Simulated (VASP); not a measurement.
A run of VASP 6.6.1 is set up as follows.

Contents of INCAR:

```
PREC     = Accurate       # precision mode
ENCUT    = 600            # plane-wave cutoff, eV
EDIFF    = 1E-7           # SCF threshold, eV
ISMEAR   = 0              # smearing method
SIGMA    = 0.2            # smearing width, eV
LREAL    = F              # projectors in reciprocal space
LASPH    = T              # aspherical terms in the spheres
NELM     = 120            # most SCF steps
ALGO     = Normal         # electronic algorithm
ISIF     = 3              # what is computed and relaxed
LWAVE    = F              # write WAVECAR
LCHARG   = F              # write CHGCAR
GGA      = PE             # functional
IBRION   = 2              # ionic algorithm
NSW      = 36             # ionic steps
EDIFFG   = -0.08          # ionic threshold
GGA_COMPAT= F            
NELMIN   = 4
```

KPOINTS

```
Automatic mesh
0
Gamma
  4 4 3
```

POSCAR

```
Be7Te
1.0
    4.4583384600      0.0000000000      0.0000000000
   -2.2291692300      3.8610343600      0.0000000000
    0.0000000000      0.0000000000      5.8672234200
Be Te
7 1
Direct
    0.8278128200      0.1721871800      0.0517753900
    0.8278128200      0.6556256500      0.0517753900
    0.3443743500      0.1721871800      0.0517753900
    0.1721871800      0.8278128200      0.0517753900
    0.1721871800      0.3443743500      0.0517753900
    0.6556256500      0.8278128200      0.0517753900
    0.0000000000      0.0000000000      0.6255030800
    0.0000000000      0.0000000000      0.2620925500
```

Potentials or basis: VASP PAW PBE potentials, release 64 (Be, Te).

Launch:

```bash
$ cat potpaw_PBE.64/Be/POTCAR potpaw_PBE.64/Te/POTCAR > POTCAR
$ mpirun -np 1 vasp_std > vasp.out
```

Q: Estimate the relaxed cell.

A: a = 5.577 Å, b = 5.577 Å, c = 5.311 Å, α = 90.00°, β = 90.00°, γ = 120.00°.

Q: What does it give for the relaxed volume?

A: 17.88 Å³/atom.

Q: Estimate the space group after relaxing (to 0.1 Å).

A: P6mm (No. 183).

Q: What does it give for the band gap on the k mesh?

A: Zero (bands 10 and 11 overlap by 1.15 eV).

Final structure:
```
CELL_PARAMETERS angstrom
5.57662 0.00000 0.00000
-2.78831 4.82950 0.00000
0.00000 0.00000 5.31125
ATOMIC_POSITIONS crystal
Be 0.79107 0.20893 0.00284
Be 0.79107 0.58213 0.00284
Be 0.41787 0.20893 0.00284
Be 0.20893 0.79107 0.00284
Be 0.20893 0.41787 0.00284
Be 0.58213 0.79107 0.00284
Be 0.00000 0.00000 0.82798
Te 0.00000 0.00000 0.35325
```

Caveat: the k points lie up to 0.39 Å⁻¹ apart in the final cell, too coarse for converged energies and pressures of a metal; the volume moved by over 15 % at a fixed basis, so the end points are rough; spin-orbit coupling is left out, which moves the levels of the heavy elements.

Time and hardware: the PBE cell relaxation behind this (8 atoms in its input) took 5.6 min on one MPI rank of Intel Xeon (Emerald Rapids). The host was shared, so the time is rough.
